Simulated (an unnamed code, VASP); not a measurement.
**Be2SbP3 in VASP and in the unnamed code**

```xyz
12
Lattice="3.7297 0.0227 0.0065 0.0786 5.9043 0.2316 1.1701 3.2999 10.3589" Properties=species:S:1:pos:R:3 pbc="T T T"
Be    3.9177    7.4126    5.3279
Be    1.1155    5.6268    8.2140
Be    3.6463    1.5502    1.0767
Be    1.1913    3.4406    7.2731
Sb    2.6049    4.6114    4.2491
Sb    1.8622    4.8520    0.3133
P     1.7795    1.7883    1.9188
P     3.0926    2.4439    6.9088
P     1.9887    2.0420    4.0896
P     2.9928    6.6534    8.5259
P     0.7746    5.2330    5.9261
P     1.0960    3.7805    9.5207
```

Change from the starting cell: the structure that the rattled cell fell into.

Alike in both runs: functional PBE; k mesh 4 × 4 × 2; occupations gaussian, width 0.1 eV; no spin polarisation.

The unnamed code relaxed the structure, and its values are those at the end. VASP's run is a single point on that final structure, the one shown.

```csv
,VASP,unnamed code
version,VASP 6.6.1,unnamed code
potentials or method,"VASP PAW PBE potentials, release 64 (Be, Sb, P)","scalar-relativistic, plane waves, PAW"
plane-wave cutoff (eV),520,420
valence electrons in the cell,48,68
```

VASP gave:

```
gap on the k mesh at the Fermi level (eV) : none
pressure (GPa)                            : 0.0
rms of the force components (eV/Å)        : 0.021
```

Q: What did the unnamed code give for the same quantities?

A: gap on the k mesh at the Fermi level (eV): none; pressure (GPa): 0.0; rms of the force components (eV/Å): 0.006.

A gap of «none» marks a metal or a gap that the smearing closes. The functional is the same, so the differences come from potentials, cutoffs and numerics. VASP's potentials hold 48 valence electrons a cell and the unnamed code's 68, so a difference there can come from the potentials and not from the codes.

The k mesh is coarse, so the values compare programs but aren't converged. Spin-orbit coupling is off throughout.

Time and hardware:

|  | VASP | unnamed code |
| --- | --- | --- |
| wall time | not given | 72 s |
| run on | 1 core | 1 thread |
| processor | Intel Xeon 6975P-C (Granite Rapids) | Intel Xeon 6975P-C (Granite Rapids) |
| launch command | `mpirun -np 1 vasp_std > vasp.out` | `dft run input.yaml --threads 1 --pin off --max-ram 2560MiB --backend cpu --events-out ev --progress --plain --runs-dir out` |

Each time is that of a single run on a shared host, so it is rough. The unnamed code's time covers its whole relaxation, of 8 steps. The unnamed code was a development build.
